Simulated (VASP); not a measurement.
A run of VASP 6.6.1:

POSCAR

```
KRbF2
1.0
    1.9707374323      1.1378057870      6.4696773418
   -1.9707374323      1.1378057870      6.4696773418
    0.0000000000     -2.2756115741      6.4696773418
K Rb F
1 1 2
Direct
    1.0000000000      0.0000000000      0.0000000000
    0.5000000000      0.5000000000      0.5000000000
    0.2548798257      0.2548798257      0.2548798257
    0.7451201743      0.7451201743      0.7451201743
```

Contents of INCAR.step1:

```
SYSTEM = KRbF2
ALGO     = Normal         ! electronic algorithm
EDIFF    = 1E-4           ! SCF threshold, eV
ENCUT    = 520            ! plane-wave cutoff, eV
GGA      = PE             ! functional
ISMEAR   = 0              ! smearing method
LASPH    = .TRUE.         ! aspherical terms in the spheres
LCHARG   = .FALSE.        ! write CHGCAR
LREAL    = .FALSE.        ! projectors in reciprocal space
LWAVE    = .TRUE.         ! write WAVECAR
NBANDS   = 24             ! bands
NELM     = 100            ! most SCF steps
PREC     = Accurate       ! precision mode
SIGMA    = 0.01           ! smearing width, eV
```

Contents of INCAR.step2:

```
SYSTEM = KRbF2
ALGO     = Normal         ! electronic algorithm
EDIFF    = 1E-7           ! SCF threshold, eV
ENCUT    = 520            ! plane-wave cutoff, eV
ISIF     = 2              ! what is computed and relaxed
ISMEAR   = 0              ! smearing method
ISTART   = 1            
LASPH    = .TRUE.         ! aspherical terms in the spheres
LCHARG   = .FALSE.        ! write CHGCAR
LMIXTAU  = .TRUE.       
LREAL    = .FALSE.        ! projectors in reciprocal space
LWAVE    = .FALSE.        ! write WAVECAR
METAGGA  = R2SCAN         ! meta-GGA
NBANDS   = 24             ! bands
NELM     = 100            ! most SCF steps
PREC     = Accurate       ! precision mode
SIGMA    = 0.01           ! smearing width, eV
```

File KPOINTS:

```
k-points
0
G
  6 6 6
  0 0 0
```

Potentials or basis: VASP PAW PBE potentials, release 64 (K_sv, Rb_sv, F).

Command:

```console
$ cat potpaw_PBE.64/K_sv/POTCAR potpaw_PBE.64/Rb_sv/POTCAR potpaw_PBE.64/F/POTCAR > POTCAR
$ cp INCAR.step1 INCAR
$ mpirun -np 1 vasp_std > vasp.out
$ cp INCAR.step2 INCAR
$ mpirun -np 1 vasp_std > vasp.out
```

Hardware: 1 thread of Intel(R) Xeon(R) Platinum 8488C (Sapphire Rapids), with other jobs on the host.

Estimate the wall time of this run.

Wall time 17 min on 1 thread of Intel(R) Xeon(R) Platinum 8488C (Sapphire Rapids), on a shared host, peak memory 0.45 GiB. Counts: k points 32.
